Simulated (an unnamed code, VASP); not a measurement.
**Si: VASP beside the unnamed code**

```
Si
1.0
     3.61815    0.00000    0.00000
    -1.80908    3.13341    0.00000
     0.00000    0.00000    6.94287
Si
4
Direct
  0.33333 0.66667 0.07258
  0.66667 0.33333 0.57258
  0.33333 0.66667 0.42742
  0.66667 0.33333 0.92742
```

Alike in both runs: task single point; functional LDA; k mesh 12 × 12 × 6; occupations gaussian, width 0.03 eV; no spin polarisation.

|  | VASP | unnamed code |
| --- | --- | --- |
| version | VASP 6.6.1 | unnamed code |
| potentials or method | VASP PAW LDA potentials, release 64 (Si), cutoff 520 eV | scalar-relativistic, plane waves, PAW |
| valence electrons in the cell | 16 | 16 |

```tsv
	VASP	unnamed code	unnamed code less VASP
gap on the k mesh at the Fermi level (eV)	none	none	-
pressure (GPa)	-0.5	-0.6	-0.06
traceless stress, the component that is largest in VASP (GPa)	-15.39	-15.28	+0.110
rms of the force components (eV/Å)	0.157	0.159	+0.0023
```

LDA's correlation is that of Perdew and Zunger in VASP and of Perdew and Wang (1992) in the unnamed code. Atom by atom the forces differ by 0.002 eV/Å (rms over components). A gap of «none» marks a metal or a gap that the smearing closes.

Cost of the runs:

|  | VASP | unnamed code |
| --- | --- | --- |
| wall time | not given | 3.7 s |
| run on | 1 core | 2 threads |
| processor | Intel Xeon Platinum 8259CL (Skylake/Cascade Lake) | Arm Neoverse N1 |
| launch command | `mpirun -np 1 vasp_std > vasp.out` | `dft run input.yaml --threads 2 --pin off --max-ram 4096MiB --backend cpu --events-out ev --progress --plain --runs-dir out` |

Each run was timed once on a host shared with other jobs, which can slow it. A run may also have computed things that aren't shown. The unnamed code was a development build.
